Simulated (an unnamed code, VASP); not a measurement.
GaAs in VASP and in the unnamed code

File INCAR:

```
SYSTEM = GaAs
PREC     = Accurate       ! precision mode
ENCUT    = 510            ! plane-wave cutoff, eV
EDIFF    = 1E-6           ! SCF threshold, eV
ISMEAR   = -1             ! smearing method
SIGMA    = 0.02           ! smearing width, eV
LREAL    = .False.        ! projectors in reciprocal space
LASPH    = .True.         ! aspherical terms in the spheres
NELM     = 120            ! most SCF steps
ALGO     = Normal         ! electronic algorithm
ISIF     = 2              ! what is computed and relaxed
LWAVE    = .False.        ! write WAVECAR
LCHARG   = .True.         ! write CHGCAR
GGA      = PE             ! functional
LELF     = .True.         ! ELF
LVHAR    = .True.       
NBANDS   = 21             ! bands
GGA_COMPAT= .False.
```

Contents of KPOINTS:

```
Automatic mesh
0
Gamma
  8 8 8
  0 0 0
```

The input POSCAR:

```
GaAs
1.0
   -0.0794366462      2.8386410021      2.8386410021
    2.8386410021     -0.0794366462      2.8386410021
    2.8386410021      2.8386410021     -0.0794366462
Ga As
1 1
Direct
   -0.0017110501     -0.0017110501     -0.0017110501
    0.2517110501      0.2517110501      0.2517110501
```

Input for the unnamed code:

```yaml
crystal:
  lattice:
    - [-0.0794366462, 2.8386410021, 2.8386410021]
    - [2.8386410021, -0.0794366462, 2.8386410021]
    - [2.8386410021, 2.8386410021, -0.0794366462]
  atoms:
    - { symbol: Ga, position: [-0.0017110501, -0.0017110501, -0.0017110501] }
    - { symbol: As, position: [0.2517110501, 0.2517110501, 0.2517110501] }
kpoints:
  mp_grid: { grid: [8, 8, 8] }
  band_path:
    path:
      - [0.0, 0.0, 0.0]
      - [-0.5, -0.5, 0.0]
      - [-0.375, -0.375, 0.25]
      - [-0.375, 0.0, 0.375]
      - [0.0, 0.0, 0.5]
      - [-0.5, -0.25, 0.25]
      - [-0.018229, 0.0, 0.016927]
    npoints: 1
hamiltonian:
  xc: pbe
scf:
  occupations: { method: fermi_dirac, width: 0.02 }
  n_extra_bands: 4
output:
  forces: true
  stress: true
  eigenvalues: true
```

Change from the starting cell: epitaxial_111 strain +3.0%.

Alike in both runs: task single point; functional PBE; k mesh 8 × 8 × 8; occupations fermi-dirac, width 0.02 eV; no spin polarisation.

```csv
,VASP,unnamed code
version,VASP 6.6.1,unnamed code
potentials or method,"VASP PAW PBE potentials, release 64 (Ga_d, As_d)","plane waves, PAW"
plane-wave cutoff (eV),510,420
valence electrons in the cell,28,28
```

The unnamed code gave:

```
pressure (GPa)                                                : -0.2
traceless stress, the component that is largest in VASP (GPa) : 1.40
rms of the force components (eV/Å)                            : 0.023
```

Question: Estimate VASP's values.

Answer: Pressure (GPa): -0.3; traceless stress, the component that is largest in VASP (GPa): 1.40; rms of the force components (eV/Å): 0.023.

Atom by atom the forces differ by 0.000 eV/Å (rms over components).

Cost of the runs:

|  | VASP | unnamed code |
| --- | --- | --- |
| wall time | not given | 2.3 s |
| run on | 1 core | 2 threads |
| processor | Intel Xeon Platinum 8488C (Sapphire Rapids) | AMD EPYC 7R13 (Zen 3) |
| launch command | `mpirun -np 1 vasp_std > vasp.out` | `dft run input.yaml --threads 2 --pin off --max-ram 29491MiB --backend cpu --events-out ev --progress --plain --runs-dir out` |

Each run was timed once on a shared host, so it is rough. A time includes anything else that the run computed. The unnamed code was a development build.
